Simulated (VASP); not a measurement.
The system is Si5Ru.

```
Si Ru
1.0
     5.00294    0.00000    0.00000
    -2.50147    4.33267    0.00000
     0.00000    0.00000    4.06477
Si Ru
5 1
Direct
  0.33333 0.66667 0.00000
  0.66667 0.33333 0.00000
  0.50000 0.00000 0.50000
  0.50000 0.50000 0.50000
  0.00000 0.50000 0.50000
  0.00000 0.00000 0.00000
```

The cell was generated, and may not be a known phase.

- Program: VASP 6.6.1
- Task: relaxation of cell and atoms
- Functional: PBE
- Potentials or basis: VASP PAW PBE potentials, release 64 (Si, Ru_pv)
- Cutoff: 600 eV
- k mesh: 12 × 12 × 10
- Occupations: gaussian, width 0.1 eV
- Spin: no spin polarisation

At the start: pressure 1.8 GPa; volume 14.68 Å³/atom.

How do energy, volume and symmetry change on relaxing?

Over 9 steps the energy falls by 117.7 meV/atom and the volume is 15.14 Å³/atom (+3.1 %); space group P6/mmm (No. 191, to 0.1 Å) before and after.

Step by step:
| step | energy change (eV) | largest force (eV/Å) | pressure (GPa) | volume (Å³) |
| --- | --- | --- | --- | --- |
| 1 | 0.0000 | 0.0000 | 1.84 | 88.11 |
| 2 | -0.3213 | 0.0000 | -0.98 | 90.15 |
| 3 | -0.6632 | 0.0000 | -3.73 | 94.48 |
| 4 | -0.6638 | 0.0000 | -3.71 | 93.98 |
| 5 | -0.6186 | 0.0000 | 5.27 | 87.91 |
| 6 | -0.7041 | 0.0000 | -0.44 | 91.43 |
| 7 | -0.7041 | 0.0000 | -0.37 | 91.38 |
| 8 | -0.7061 | 0.0000 | -0.11 | 91.00 |
| 9 | -0.7062 | 0.0000 | -0.01 | 90.87 |

Final structure:
```yaml
crystal:
  lattice:
    - [4.71002, 0.00000, 0.00000]
    - [-2.35501, 4.07899, 0.00000]
    - [0.00000, 0.00000, 4.72967]
  atoms:
    - { symbol: Si, position: [0.33333, 0.66667, 0.00000] }
    - { symbol: Si, position: [0.66667, 0.33333, 0.00000] }
    - { symbol: Si, position: [0.50000, 0.00000, 0.50000] }
    - { symbol: Si, position: [0.50000, 0.50000, 0.50000] }
    - { symbol: Si, position: [0.00000, 0.50000, 0.50000] }
    - { symbol: Ru, position: [0.00000, 0.00000, 0.00000] }
```

Caveat: a cell axis changed by over 15 % at a fixed basis, so the end point is rough.

Run time: the PBE cell relaxation behind this (6 atoms in its input) took 11 min (wall time) on one MPI rank of AMD EPYC 9R45 (Zen 5). Launch command: `mpirun -np 1 vasp_std > vasp.out`. The host was shared with other jobs, which can slow a run.
